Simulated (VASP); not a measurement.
# Ru2C (P4/mmm) in VASP: single point with PBE

Aim: the single point of Ru2C with PBE.

Program: VASP 6.6.1. These are calculated values, not measurements. Logs are shortened: lines on timing, memory, paths and dates and some standing lists are left out, and cuts for length are marked.

## 1. The cell of the first run

Symmetry: P4/mmm, No. 123, tetragonal system. Conventional cell: a = 7.119 Å, b = 7.119 Å, c = 2.585 Å, α = 90.00°, β = 90.00°, γ = 90.00°. Ru (site symmetry m2m) has 1 C at 1.81 Å and 4 Ru at 2.47 to 2.59 Å within 2.6 Å. C (site symmetry mmm) has 2 Ru at 1.81 Å within 2.4 Å.

The cell was generated, and may not be a known phase.

## 2. Single point, PBE

The input, INCAR:

```
SYSTEM = Ru2C
PREC = Accurate ; ENCUT = 600
EDIFF = 1E-6 ; ISMEAR = 0
SIGMA = 0.2 ; LREAL = .False.
LASPH = .True. ; NELM = 120
ALGO = Normal ; ISIF = 2
LWAVE = .False. ; LCHARG = .True.
GGA = PE ; LELF = .True.
LVHAR = .True. ; NBANDS = 41
GGA_COMPAT = .False.
```

The input, KPOINTS:

```
Automatic mesh
0
Gamma
  3 3 5
  0 0 0
```

The input, POSCAR:

```
Ru2C
1.0
    7.1193619669      0.0000000000      0.0000000000
    0.0000000000      7.1193619669      0.0000000000
    0.0000000000      0.0000000000      2.5851680249
Ru C
4 2
Direct
    0.2456195739      0.0000000000      0.0000000000
    0.7543804261      0.0000000000      0.0000000000
    0.0000000000      0.2456195739      0.0000000000
    0.0000000000      0.7543804261      0.0000000000
    0.0000000000      0.5000000000      0.0000000000
    0.5000000000      0.0000000000      0.0000000000
```

Potentials or basis: VASP PAW PBE potentials, release 64 (Ru_pv, C).

The run is started by

```
cat potpaw_PBE.64/Ru_pv/POTCAR potpaw_PBE.64/C/POTCAR > POTCAR
mpirun -np 1 vasp_std > vasp.out
```

OUTCAR:

```text
SYSTEM = Ru2C
   PREC = Accurate
   ENCUT = 600
   EDIFF = 1E-6
   ISMEAR = 0
   LREAL = .False.
   LASPH = .True.
   NELM = 120
   ISIF = 2
   GGA = PE

 ion  position               nearest neighbor table
   1  0.246  0.000  0.000-   6 1.81   4 2.47   3 2.47
   2  0.754  0.000  0.000-   6 1.81   4 2.47   3 2.47
   3  0.000  0.246  0.000-   5 1.81   2 2.47   1 2.47
   4  0.000  0.754  0.000-   5 1.81   2 2.47   1 2.47
   5  0.000  0.500  0.000-   3 1.81   4 1.81
   6  0.500  0.000  0.000-   1 1.81   2 1.81

  LATTYP: Found a simple tetragonal cell.
 ALAT       =     7.1193619669
 C/A-ratio  =     0.3631179363

  Lattice vectors:

 A1 = (   7.1193619669,   0.0000000000,   0.0000000000)
 A2 = (   0.0000000000,   7.1193619669,   0.0000000000)
 A3 = (   0.0000000000,   0.0000000000,   2.5851680249)

Analysis of symmetry for initial positions (statically):
=====================================================================
 Subroutine PRICEL returns:
 Original cell was already a primitive cell.

 Routine SETGRP: Setting up the symmetry group for a
 simple tetragonal supercell.

 Subroutine GETGRP returns: Found 16 space group operations
 (whereof 16 operations were pure point group operations)
 out of a pool of 16 trial point group operations.

The static configuration has the point symmetry D_4h.

Analysis of symmetry for dynamics (positions and initial velocities):
=====================================================================
 Subroutine PRICEL returns:
 Original cell was already a primitive cell.

 Routine SETGRP: Setting up the symmetry group for a
 simple tetragonal supercell.

 Subroutine GETGRP returns: Found 16 space group operations
 (whereof 16 operations were pure point group operations)
 out of a pool of 16 trial point group operations.

The dynamic configuration has the point symmetry D_4h.

 Subroutine INISYM returns: Found 16 space group operations
 (whereof 16 operations are pure point group operations),
 and found     1 'primitive' translations

----------------------------------------------------------------------------------------

                                     Primitive cell

  volume of cell :     131.0301

  direct lattice vectors                    reciprocal lattice vectors
     7.119361967  0.000000000  0.000000000     0.140462025  0.000000000  0.000000000
     0.000000000  7.119361967  0.000000000     0.000000000  0.140462025  0.000000000
[... 80 lines left out ...]
   NSW    =      0    number of steps for IOM
   IBRION =     -1    ionic relax: 0-MD 1-quasi-New 2-CG
   NFREE  =      0    steps in history (QN), initial steepest desc. (CG)
   ISIF   =      2    stress and relaxation
   ISYM   =      2    0-nonsym 1-usesym 2-fastsym
   POTIM  = 0.5000    time-step for ionic-motion
   TEBEG  =    0.0;   TEEND  =   0.0 temperature during run
   PSTRESS=    0.0 pullay stress
   NELECT =      64.0000    total number of electrons
   NUPDOWN=      -1.0000    fix difference up-down
   EMIN   =  10.00;   EMAX   =-10.00  energy-range for DOS
   EFERMI =   0.00;   METHOD = LEGACY
   ISMEAR =     0;   SIGMA  =   0.20  broadening in eV -4-tet -1-fermi 0-gaus
   EFERMI_NEDOS =   21; number of points for ismear=-14 and -15
   IALGO  =     38    algorithm
   IMIX   =      4    mixing-type and parameters
     AMIX     =   0.40;   BMIX     =  1.00
     AMIX_MAG =   1.60;   BMIX_MAG =  1.00
  volume/ion in A,a.u.               =      21.84       147.37
  Fermi-wavevector in a.u.,A,eV,Ry     =   1.289272  2.436371 22.615903  1.662222
  Thomas-Fermi vector in A             =   2.421175
   LORBIT       =      0    0 simple, 1 ext, 2 COOP (PROOUT), +10 PAW based schemes
   GGA     = PE    functional components
   LHFCALC =     F    Hartree Fock is set to
   AEXX    =    0.0000 exact exchange contribution
   IVDW    =     0    specifies the selected vdW correction
   LEPSILON=     F    determine dielectric tensor
   LRPA    =     F    only Hartree local field effects (RPA)
 non-spin polarized calculation
 Gauss-broadening in eV      SIGMA  =   0.20
  energy-cutoff  :      600.00
  volume of cell :      131.03
 maximum number of plane-waves:      4398
 NGX is ok and might be reduce to    60

 number of electron      63.9999998 magnetization

 Free energy of the ion-electron system (eV)
  ---------------------------------------------------
  ext. energy  EPLUGINS =         0.00000000
  ---------------------------------------------------
  free energy    TOTEN  =       -46.57760206 eV

  energy without entropy =      -46.49749235  energy(sigma->0) =      -46.53754720

 E-fermi :   3.3988     XC(G=0):  -9.0554

 val. band max:        3.3895833942   @ k =   0.3333   0.3333   0.4000
 cond. band min:       3.5139565117   @ k =   0.3333   0.3333   0.4000
 fundamental gap:      0.1243731175
 Fermi energy:         3.3987578439

 k-point     1 :       0.0000    0.0000    0.0000
  band No.  band energies     occupation
      1     -39.9642      2.00000
      2     -39.7503      2.00000
      3     -39.7503      2.00000
      4     -39.5573      2.00000
      5     -39.3173      2.00000
      6     -39.1052      2.00000
[... 385 lines left out ...]
     40       7.5856      0.00000
     41       8.1374      0.00000

------------------------ aborting loop because EDIFF is reached ----------------------------------------

  FORCE on cell =-STRESS in cart. coord.  units (eV):
  Direction    XX          YY          ZZ          XY          YZ          ZX
  --------------------------------------------------------------------------------------
  -------------------------------------------------------------------------------------
  Total       -0.1203653     -0.1203653      0.1697748      0.0000000      0.0000000      0.0000000
  in kB       -1.4717736     -1.4717736      2.0759313      0.0000000      0.0000000      0.0000000
  external PRESSURE =      -0.2892053 kB  Pullay stress =       0.0000000 kB

 VOLUME and BASIS-vectors are now :
 -----------------------------------------------------------------------------
  energy-cutoff  :      600.00
  volume of cell :      131.03
      direct lattice vectors                 reciprocal lattice vectors
     7.119361967  0.000000000  0.000000000     0.140462025  0.000000000  0.000000000
     0.000000000  7.119361967  0.000000000     0.000000000  0.140462025  0.000000000
     0.000000000  0.000000000  2.585168025     0.000000000  0.000000000  0.386822052

 POSITION                                       TOTAL-FORCE (eV/Angst)
 -----------------------------------------------------------------------------------
      1.74865      0.00000      0.00000        -0.100680      0.000000     -0.000000
      5.37071      0.00000      0.00000         0.100680      0.000000      0.000000
      0.00000      1.74865      0.00000        -0.000000     -0.100680     -0.000000
      0.00000      5.37071      0.00000        -0.000000      0.100680     -0.000000
      0.00000      3.55968      0.00000        -0.000000      0.000000      0.000000
      3.55968      0.00000      0.00000        -0.000000      0.000000      0.000000
 -----------------------------------------------------------------------------------
    total drift:                                0.000000      0.000000      0.000000

  FREE ENERGIE OF THE ION-ELECTRON SYSTEM (eV)
  ---------------------------------------------------
  free  energy   TOTEN  =       -46.5776020600 eV

  energy  without entropy=      -46.4974923467  energy(sigma->0) =      -46.53754720
```

OSZICAR:

```text
N       E                     dE             d eps       ncg     rms          rms(c)
DAV:   1     0.714852754476E+03    0.71485E+03   -0.40776E+04   818   0.170E+03
DAV:   2    -0.199230356445E+02   -0.73478E+03   -0.70581E+03   819   0.474E+02
DAV:   3    -0.510685488559E+02   -0.31146E+02   -0.29686E+02   970   0.905E+01
DAV:   4    -0.519460791340E+02   -0.87753E+00   -0.86918E+00   842   0.128E+01
DAV:   5    -0.519744611235E+02   -0.28382E-01   -0.28369E-01  1000   0.220E+00    0.323E+01
DAV:   6    -0.509395852099E+02    0.10349E+01   -0.51975E+01   884   0.413E+01    0.128E+01
DAV:   7    -0.466713114149E+02    0.42683E+01   -0.17402E+01   933   0.238E+01    0.816E+00
DAV:   8    -0.466213062944E+02    0.50005E-01   -0.14467E+00   796   0.568E+00    0.279E+00
DAV:   9    -0.465757519241E+02    0.45554E-01   -0.15063E-01   903   0.200E+00    0.637E-01
DAV:  10    -0.465763951568E+02   -0.64323E-03   -0.23643E-02   773   0.764E-01    0.399E-01
DAV:  11    -0.465772219765E+02   -0.82682E-03   -0.38311E-03   854   0.388E-01    0.207E-01
DAV:  12    -0.465774649447E+02   -0.24297E-03   -0.56269E-04   816   0.140E-01    0.427E-02
DAV:  13    -0.465776132197E+02   -0.14827E-03   -0.31672E-04   810   0.684E-02    0.394E-02
DAV:  14    -0.465776070532E+02    0.61664E-05   -0.21985E-05   872   0.201E-02    0.513E-03
DAV:  15    -0.465776026875E+02    0.43657E-05   -0.37643E-06   638   0.996E-03    0.347E-03
DAV:  16    -0.465776020600E+02    0.62754E-06   -0.43141E-07   437   0.379E-03
   1 F= -.46577602E+02 E0= -.46537547E+02  d E =-.801097E-01
```

stdout:

```text
POSCAR found type information on POSCAR RuC
 POSCAR found :  2 types and       6 ions
 scaLAPACK will be used
 LDA part: xc-table for (Slater+PW92), standard interpolation
 POSCAR, INCAR and KPOINTS ok, starting setup
 FFT: planning ... GRIDC
 FFT: planning ... GRID_SOFT
 FFT: planning ... GRID
 WAVECAR not read
 entering main loop
```

Run time: 2.1 min. Hardware: 1 thread of Intel Xeon 8481C, shared host; peak memory 0.29 GiB.

What came out:

```
Free energy            : -46.5776 eV
Pressure               : 0.0 GPa
Largest force          : 0.101 eV/Å
Band gap on the k mesh : zero (bands 32 and 33 overlap by 0.66 eV)
```

Forces in eV/Å, atoms in the order of the input:
```
Ru  -0.101  0.000  0.000
Ru   0.101  0.000  0.000
Ru   0.000 -0.101  0.000
Ru   0.000  0.101  0.000
C    0.000  0.000  0.000
C    0.000  0.000  0.000
```

Stress tensor (GPa, compression positive):
```
-0.15  0.00  0.00
 0.00 -0.15  0.00
 0.00  0.00  0.21
```

Caveat: the k points lie up to 0.49 Å⁻¹ apart, too coarse for converged energies and pressures of a metal.

The gap in the log of VASP goes by the Fermi energy; the results here count the filled bands.